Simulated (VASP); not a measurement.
# MgSe (t.b) (F-43m) in VASP: a series of runs

Runs on MgSe (t.b). Level: PBEsol. Tasks: single point.

Everything below comes from runs of VASP 6.6.1. Logs are shortened: lines on timing, memory, paths and dates and some standing lists are left out, and cuts for length are marked.

**1. The cell of the first run**

It takes space group F-43m (No. 216, cubic). The conventional cell has a = 5.950 Å, b = 5.950 Å, c = 5.950 Å, α = 90.00°, β = 90.00°, γ = 90.00°. Within 3.4 Å of Mg (site symmetry -43m) lie 4 Se at 2.58 Å. Within 3.4 Å of Se (site symmetry -43m) lie 4 Mg at 2.58 Å.

**2. Single point, PBEsol**

INCAR

```
PREC = Accurate ; ENCUT = 600
EDIFF = 1E-6 ; ISMEAR = 0
SIGMA = 0.1 ; LREAL = F
LASPH = T ; NELM = 120
ALGO = Normal ; ISIF = 2
LWAVE = F ; LCHARG = T
GGA = PS ; LELF = T
LVHAR = T ; NBANDS = 11
GGA_COMPAT = F
```

KPOINTS

```
regular mesh
0
Gamma
  6 6 6
```

POSCAR

```
MgSe
1.0
    0.0000000000      2.9750000000      2.9750000000
    2.9750000000      0.0000000000      2.9750000000
    2.9750000000      2.9750000000      0.0000000000
Mg Se
1 1
Direct
    0.0000000000      0.0000000000      0.0000000000
    0.2500000000      0.2500000000      0.2500000000
```

Potentials or basis: VASP PAW PBE potentials, release 64 (Mg, Se).

The run is started by

```console
$ cat potpaw_PBE.64/Mg/POTCAR potpaw_PBE.64/Se/POTCAR > POTCAR
$ mpirun -np 1 vasp_std > vasp.out
```

OUTCAR:

```text
PREC = Accurate
   ENCUT = 600
   EDIFF = 1E-6
   ISMEAR = 0
   LREAL = F
   LASPH = T
   NELM = 120
   ISIF = 2
   GGA = PS

 ion  position               nearest neighbor table
   1  0.000  0.000  0.000-   2 2.58   2 2.58   2 2.58   2 2.58
   2  0.250  0.250  0.250-   1 2.58   1 2.58   1 2.58   1 2.58

  LATTYP: Found a face centered cubic cell.
 ALAT       =     5.9500000000

  Lattice vectors:

 A1 = (   0.0000000000,   2.9750000000,   2.9750000000)
 A2 = (   2.9750000000,   0.0000000000,   2.9750000000)
 A3 = (   2.9750000000,   2.9750000000,   0.0000000000)

Analysis of symmetry for initial positions (statically):
=====================================================================
 Subroutine PRICEL returns:
 Original cell was already a primitive cell.

 Routine SETGRP: Setting up the symmetry group for a
 face centered cubic supercell.

 Subroutine GETGRP returns: Found 24 space group operations
 (whereof 24 operations were pure point group operations)
 out of a pool of 48 trial point group operations.

The static configuration has the point symmetry T_d .

Analysis of symmetry for dynamics (positions and initial velocities):
=====================================================================
 Subroutine PRICEL returns:
 Original cell was already a primitive cell.

 Routine SETGRP: Setting up the symmetry group for a
 face centered cubic supercell.

 Subroutine GETGRP returns: Found 24 space group operations
 (whereof 24 operations were pure point group operations)
 out of a pool of 48 trial point group operations.

The dynamic configuration has the point symmetry T_d .

 Subroutine INISYM returns: Found 24 space group operations
 (whereof 24 operations are pure point group operations),
 and found     1 'primitive' translations

----------------------------------------------------------------------------------------

                                     Primitive cell

  volume of cell :      52.6612

  direct lattice vectors                    reciprocal lattice vectors
     0.000000000  2.975000000  2.975000000    -0.168067227  0.168067227  0.168067227
     2.975000000  0.000000000  2.975000000     0.168067227 -0.168067227  0.168067227
     2.975000000  2.975000000  0.000000000     0.168067227  0.168067227 -0.168067227

  length of vectors
     4.207285348  4.207285348  4.207285348     0.291100976  0.291100976  0.291100976

  position of ions in fractional coordinates (direct lattice)
     0.000000000  0.000000000  0.000000000
     0.250000000  0.250000000  0.250000000

  ion indices of the primitive-cell ions
   primitive index   ion index
                 1           1
                 2           2

----------------------------------------------------------------------------------------

 KPOINTS: regular mesh

Automatic generation of k-mesh.
 Grid dimensions read from file:
 generate k-points for:    6    6    6

 Generating k-lattice:

  Cartesian coordinates                     Fractional coordinates (reciprocal lattice)
    -0.028011204  0.028011204  0.028011204     0.166666667  0.000000000  0.000000000
     0.028011204 -0.028011204  0.028011204     0.000000000  0.166666667  0.000000000
     0.028011204  0.028011204 -0.028011204     0.000000000  0.000000000  0.166666667

  Length of vectors
     0.048516829  0.048516829  0.048516829

  Shift w.r.t. Gamma in fractional coordinates (k-lattice)
     0.000000000  0.000000000  0.000000000

 Subroutine IBZKPT returns following result:
 ===========================================

 Found     16 irreducible k-points:

 Following reciprocal coordinates:
            Coordinates               Weight
  0.000000  0.000000  0.000000      1.000000
  0.166667  0.000000  0.000000      8.000000
  0.333333  0.000000  0.000000      8.000000
  0.500000  0.000000  0.000000      4.000000
  0.166667  0.166667  0.000000      6.000000
  0.333333  0.166667  0.000000     24.000000
[... 8 lines left out ...]
 -0.333333  0.333333  0.166667     24.000000
 -0.333333  0.500000  0.166667     12.000000
   k-points           NKPTS =     16   k-points in BZ     NKDIM =     16   number of bands    NBANDS=     11
   number of dos      NEDOS =    301   number of ions     NIONS =      2
   total plane-waves  NPLWV =  46656
   dimension x,y,z NGX =    36 NGY =   36 NGZ =   36
   dimension x,y,z NGXF=    72 NGYF=   72 NGZF=   72
   ions per type =               1   1
   NGX,Y,Z   is equivalent  to a cutoff of  14.22, 14.22, 14.22 a.u.
   NGXF,Y,Z  is equivalent  to a cutoff of  28.45, 28.45, 28.45 a.u.
 SYSTEM =  unknown system
   PREC   = accura    normal or accurate (medium, high low for compatibility)
   ISTART =      0    job   : 0-new  1-cont  2-samecut
   ICHARG =      2    charge: 1-file 2-atom 10-const
   ISPIN  =      1    spin polarized calculation?
   LNONCOLLINEAR =      F non collinear calculations
   LSORBIT =      F    spin-orbit coupling
   LASPH  =      T    aspherical Exc in radial PAW
   ENCUT  =  600.0 eV  44.10 Ry    6.64 a.u.   8.40  8.40  8.40*2*pi/ulx,y,z
   NELM   =    120;   NELMIN=  2; NELMDL= -5     # of ELM steps
   EDIFF  = 0.1E-05   stopping-criterion for ELM
   LREAL  =      F    real-space projection
   EDIFFG = 0.1E-04   stopping-criterion for IOM
   NSW    =      0    number of steps for IOM
   IBRION =     -1    ionic relax: 0-MD 1-quasi-New 2-CG
   NFREE  =      0    steps in history (QN), initial steepest desc. (CG)
   ISIF   =      2    stress and relaxation
   ISYM   =      2    0-nonsym 1-usesym 2-fastsym
   POTIM  = 0.5000    time-step for ionic-motion
   TEBEG  =    0.0;   TEEND  =   0.0 temperature during run
   PSTRESS=    0.0 pullay stress
   NELECT =       8.0000    total number of electrons
   NUPDOWN=      -1.0000    fix difference up-down
   EMIN   =  10.00;   EMAX   =-10.00  energy-range for DOS
   EFERMI =   0.00;   METHOD = LEGACY
   ISMEAR =     0;   SIGMA  =   0.10  broadening in eV -4-tet -1-fermi 0-gaus
   EFERMI_NEDOS =   21; number of points for ismear=-14 and -15
   IALGO  =     38    algorithm
   IMIX   =      4    mixing-type and parameters
     AMIX     =   0.40;   BMIX     =  1.00
     AMIX_MAG =   1.60;   BMIX_MAG =  1.00
  volume/ion in A,a.u.               =      26.33       177.69
  Fermi-wavevector in a.u.,A,eV,Ry     =   0.873523  1.650720 10.381831  0.763043
  Thomas-Fermi vector in A             =   1.992926
   LORBIT       =      0    0 simple, 1 ext, 2 COOP (PROOUT), +10 PAW based schemes
   GGA     = PS    functional components
   LHFCALC =     F    Hartree Fock is set to
   AEXX    =    0.0000 exact exchange contribution
   IVDW    =     0    specifies the selected vdW correction
   LEPSILON=     F    determine dielectric tensor
   LRPA    =     F    only Hartree local field effects (RPA)
 non-spin polarized calculation
 Gauss-broadening in eV      SIGMA  =   0.10
  energy-cutoff  :      600.00
  volume of cell :       52.66
 maximum number of plane-waves:      1807
 NGX is ok and might be reduce to    36
   NGX = 17   NGY = 17   NGZ = 17

 number of electron       8.0000000 magnetization

 Free energy of the ion-electron system (eV)
  ---------------------------------------------------
  ext. energy  EPLUGINS =         0.00000000
  ---------------------------------------------------
  free energy    TOTEN  =        -8.00462278 eV

  energy without entropy =       -8.00462278  energy(sigma->0) =       -8.00462278

 E-fermi :   1.0122     XC(G=0):  -8.3477

 val. band max:        0.5723789232   @ k =   0.0000   0.0000   0.0000
 cond. band min:       3.0664475036   @ k =   0.0000   0.0000   0.0000
 fundamental gap:      2.4940685804
 Fermi energy:         1.0122345069

 k-point     1 :       0.0000    0.0000    0.0000
  band No.  band energies     occupation
      1     -11.0465      2.00000
      2       0.5724      2.00000
      3       0.5724      2.00000
      4       0.5724      2.00000
      5       3.0664      0.00000
      6       7.6243      0.00000
      7       7.6243      0.00000
      8       7.6243      0.00000
      9      10.8143      0.00000
     10      10.8143      0.00000
     11      12.0979      0.00000

 k-point     2 :       0.1667    0.0000    0.0000
  band No.  band energies     occupation
      1     -10.9203      2.00000
      2      -0.6321      2.00000
      3       0.4703      2.00000
      4       0.4703      2.00000
      5       4.1690      0.00000
      6       7.4208      0.00000
      7       7.8784      0.00000
      8       7.8784      0.00000
      9      10.0975      0.00000
     10      10.0975      0.00000
     11      11.7754      0.00000

 k-point     3 :       0.3333    0.0000    0.0000
  band No.  band energies     occupation
      1     -10.6424      2.00000
      2      -2.0847      2.00000
      3       0.2873      2.00000
      4       0.2873      2.00000
      5       4.7485      0.00000
      6       7.6815      0.00000
      7       7.6815      0.00000
      8       8.1325      0.00000
      9      10.9558      0.00000
     10      10.9558      0.00000
     11      11.1492      0.00000

 k-point     4 :       0.5000    0.0000    0.0000
  band No.  band energies     occupation
      1     -10.4875      2.00000
      2      -2.6667      2.00000
      3       0.2044      2.00000
      4       0.2044      2.00000
      5       4.6956      0.00000
      6       7.4247      0.00000
      7       7.4247      0.00000
      8       8.5748      0.00000
      9      11.9903      0.00000
     10      13.3216      0.00000
     11      13.3216      0.00000

 k-point     5 :       0.1667    0.1667    0.0000
  band No.  band energies     occupation
      1     -10.8784      2.00000
      2      -0.6234      2.00000
      3       0.2386      2.00000
      4       0.2386      2.00000
      5       4.5855      0.00000
      6       6.7079      0.00000
      7       8.3875      0.00000
      8       8.3875      0.00000
      9       8.6338      0.00000
     10      11.2611      0.00000
     11      13.7017      0.00000
[... 99 lines left out ...]
 k-point    13 :       0.5000    0.5000    0.0000
  band No.  band energies     occupation
      1     -10.3054      2.00000
      2      -2.3853      2.00000
      3      -0.5457      2.00000
      4      -0.5457      2.00000
      5       3.8626      0.00000
      6       5.3822      0.00000
      7      11.1491      0.00000
      8      11.7275      0.00000
      9      11.7275      0.00000
     10      14.1234      0.00000
     11      14.1235      0.00000

 k-point    14 :       0.5000    0.3333    0.1667
  band No.  band energies     occupation
      1     -10.4533      2.00000
      2      -2.0215      2.00000
      3      -0.8376      2.00000
      4      -0.1907      2.00000
      5       5.6526      0.00000
      6       6.7457      0.00000
      7       7.2937      0.00000
      8       9.6447      0.00000
      9      10.4231      0.00000
     10      12.7598      0.00000
     11      14.2056      0.00000

 k-point    15 :      -0.3333    0.3333    0.1667
  band No.  band energies     occupation
      1     -10.3484      2.00000
      2      -2.1209      2.00000
      3      -1.1961      2.00000
      4      -0.4024      2.00000
      5       5.7872      0.00000
      6       6.7244      0.00000
      7       8.3145      0.00000
      8       9.1300      0.00000
      9      10.5621      0.00000
     10      12.5717      0.00000
     11      14.1437      0.00000

 k-point    16 :      -0.3333    0.5000    0.1667
  band No.  band energies     occupation
      1     -10.3008      2.00000
      2      -2.0975      2.00000
      3      -1.0779      2.00000
      4      -0.7790      2.00000
      5       5.0113      0.00000
      6       6.6275      0.00000
      7       8.9258      0.00000
      8       9.3416      0.00000
      9      11.9030      0.00000
     10      13.3935      0.00000
     11      14.0470      0.00000

------------------------ aborting loop because EDIFF is reached ----------------------------------------

  FORCE on cell =-STRESS in cart. coord.  units (eV):
  Direction    XX          YY          ZZ          XY          YZ          ZX
  --------------------------------------------------------------------------------------
  -------------------------------------------------------------------------------------
  Total       -0.1003550     -0.1003550     -0.1003550      0.0000000      0.0000000      0.0000000
  in kB       -3.0532242     -3.0532242     -3.0532242      0.0000000      0.0000000      0.0000000
  external PRESSURE =      -3.0532242 kB  Pullay stress =       0.0000000 kB

 VOLUME and BASIS-vectors are now :
 -----------------------------------------------------------------------------
  energy-cutoff  :      600.00
  volume of cell :       52.66
      direct lattice vectors                 reciprocal lattice vectors
     0.000000000  2.975000000  2.975000000    -0.168067227  0.168067227  0.168067227
     2.975000000  0.000000000  2.975000000     0.168067227 -0.168067227  0.168067227
     2.975000000  2.975000000  0.000000000     0.168067227  0.168067227 -0.168067227

 POSITION                                       TOTAL-FORCE (eV/Angst)
 -----------------------------------------------------------------------------------
      0.00000      0.00000      0.00000         0.000000     -0.000000     -0.000000
      1.48750      1.48750      1.48750        -0.000000      0.000000      0.000000
 -----------------------------------------------------------------------------------
    total drift:                                0.000000      0.000000      0.000000

  FREE ENERGIE OF THE ION-ELECTRON SYSTEM (eV)
  ---------------------------------------------------
  free  energy   TOTEN  =        -8.0046227799 eV

  energy  without entropy=       -8.0046227799  energy(sigma->0) =       -8.00462278
```

Wall time 27 s (1 thread of Intel Xeon 8259CL, shared host); peak memory 0.2 GiB.

Results:

```yaml
Free_energy: -8.0046 eV
Pressure: -0.3 GPa
Band_gap_on_the_k_mesh: 2.49 eV, direct
```

Caveat: the PAW data sets were made with another functional, which shifts forces and pressure a little. As with any semilocal functional, this PBEsol gap is likely too small.

**3. Single point, PBEsol**

This run uses another cell than the first one, of 26.16 Å³/atom, 0.993 times its volume.

INCAR

```
  ALGO = Normal
  EDIFF = 1E-6
  ENCUT = 600
  GGA = PS
  GGA_COMPAT = F
  ISIF = 2
  ISMEAR = 0
  LASPH = T
  LCHARG = T
  LELF = T
  LREAL = F
  LVHAR = T
  LWAVE = F
  NBANDS = 11
  NELM = 120
  PREC = Accurate
  SIGMA = 0.02
```

KPOINTS

```
k-points
0
Gamma
  8 8 8
```

POSCAR

```
MgSe
1.0
    0.0000000000      2.9684320691      2.9684320691
    2.9684320691      0.0000000000      2.9684320691
    2.9684320691      2.9684320691      0.0000000000
Mg Se
1 1
Direct
    0.0000000000      0.0000000000      0.0000000000
    0.2500000000      0.2500000000      0.2500000000
```

Potentials or basis: VASP PAW PBE potentials, release 64 (Mg, Se).

The run is started by

```console
$ cat potpaw_PBE.64/Mg/POTCAR potpaw_PBE.64/Se/POTCAR > POTCAR
$ mpirun -np 1 vasp_std > vasp.out
```

Wall time 38 s (1 thread of Intel Xeon 8259CL, shared host); peak memory 0.21 GiB.

Results (log left out):

* Free energy: -8.0060 eV
* Pressure: 0.0 GPa
* Band gap on the k mesh: 2.52 eV, direct

Levels at points of the mesh, in eV from the valence-band top:
```
           k point  band 1  band 2  band 3  band 4  band 5  band 6  band 7  band 8
(0.00, 0.00, 0.00)  -11.64    0.00    0.00    0.00    2.52    7.07    7.07    7.07
(0.50, 0.00, 0.00)  -11.07   -3.26   -0.37   -0.37    4.15    6.86    6.86    8.03
(0.50, 0.50, 0.00)  -10.89   -2.98   -1.13   -1.13    3.28    4.82   10.64   11.20
```

Caveat: the PAW data sets were made with another functional, which shifts forces and pressure a little.
